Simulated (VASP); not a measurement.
# CrTeS: single point with r2SCAN+D3(BJ)

The system is CrTeS, a slab with vacuum.

```xyz
3
Lattice="3.3224 0.0000 0.0000 -1.6612 2.8773 0.0000 0.0000 0.0000 30.0821" Properties=species:S:1:pos:R:3 pbc="T T T"
Cr    0.0000    0.0000    9.2134
S     0.0000    1.9182   10.4326
Te    1.6612    0.9591    7.3540
```

```json
{
  "Program": "VASP 6.6.1",
  "Task": "single point",
  "Functional": "r2SCAN",
  "Dispersion": "D3(BJ)",
  "Potentials or basis": "VASP PAW PBE potentials, release 64 (Cr_pv, S, Te)",
  "Cutoff": "440 eV",
  "k mesh": "6 × 6 × 1",
  "Occupations": "fermi-dirac, width 0.02 eV",
  "Spin": "no spin polarisation",
  "Dipole correction": "yes",
  "Further INCAR settings": "ALGO = Normal; EDIFF = 1e-06; NBANDS = 19"
}
```

```yaml
Largest_force: 0.133 eV/Å
Band_gap_on_the_k_mesh: zero (bands 12 and 13 overlap by 0.25 eV)
Dispersion_energy_per_atom: -0.122 eV
Work_function_of_the_upper_face: 5.45 eV
Work_function_of_the_lower_face: 4.24 eV
```

Forces on the atoms (eV/Å):
```
Cr   0.000  0.000 -0.133
S    0.000  0.000  0.068
Te   0.000  0.000  0.064
```

Levels at points of the mesh, in eV from the Fermi level:
```
           k point  band 9  band 10  band 11  band 12  band 13  band 14  band 15  band 16
(0.00, 0.00, 0.00)   -3.07    -0.82    -0.82     0.24     1.45     1.45     2.98     3.65
(0.50, 0.00, 0.00)   -3.45    -2.97    -1.09    -0.82     0.15     0.40     2.16     2.63
```

It took 7.1 min on 1 thread of Intel Xeon 8259CL, with other jobs on the host, peak memory 0.4 GiB.

Caveat: the k points lie up to 0.36 Å⁻¹ apart; the PAW data sets were made with another functional, which shifts forces and pressure a little; spin-orbit coupling is left out, which moves the levels of the heavy elements; the run has no spin polarisation. Spin polarisation is off, so any magnetic state and its effect on volume and gap are missing.
